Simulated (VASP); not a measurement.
The system is PbS.

```
Pb S
1.0
     2.07995   -5.99130    0.00000
     2.07995    5.99130    0.00000
     0.00000    0.00000    4.27932
Pb S
2 2
Direct
  0.86944 0.13056 0.75000
  0.13056 0.86944 0.25000
  0.64520 0.35480 0.75000
  0.35480 0.64520 0.25000
```

Base run:

| Quantity | Value |
| --- | --- |
| Program | VASP 6.6.1 |
| Functional | BLYP |
| Potentials or basis | VASP PAW PBE potentials, release 64 (Pb_d, S) |
| Cutoff | 520 eV |
| k mesh | 6 × 6 × 4 |
| Occupations | methfessel-paxton, width 0.1 eV |
| Spin | no spin polarisation |

Its results: band gap on the k mesh 1.31 eV (least direct gap 1.67 eV); pressure 4.7 GPa; largest force 0.231 eV/Å.

Problem. The run is repeated on the same cell with these changes: functional from BLYP to LDA; potentials or basis from VASP PAW PBE potentials, release 64 (Pb_d, S) to VASP PAW LDA potentials, release 64 (Pb_d, S). What comes out?

Solution. Band gap on the k mesh 1.15 eV (least direct gap 1.50 eV); pressure -3.5 GPa; largest force 0.109 eV/Å.

Caveats: spin-orbit coupling is left out, which moves the levels of the heavy elements; the cell stands under pressure (at least some runs); the PAW data sets were made with another functional, which shifts forces and pressure a little (at least some runs); the cell stands under tension (at least some runs).

A k mesh can miss the band edges.

Wall-clock times with 4 atoms in the input: LDA single point, 59 s; BLYP single point, 84 s. They ran on one MPI rank of Intel Xeon Platinum 8488C (Sapphire Rapids). Launch command: `mpirun -np 1 vasp_std > vasp.out`. The times give a sense of scale, and aren't a controlled comparison. The hosts were shared with other jobs, which can slow a run.
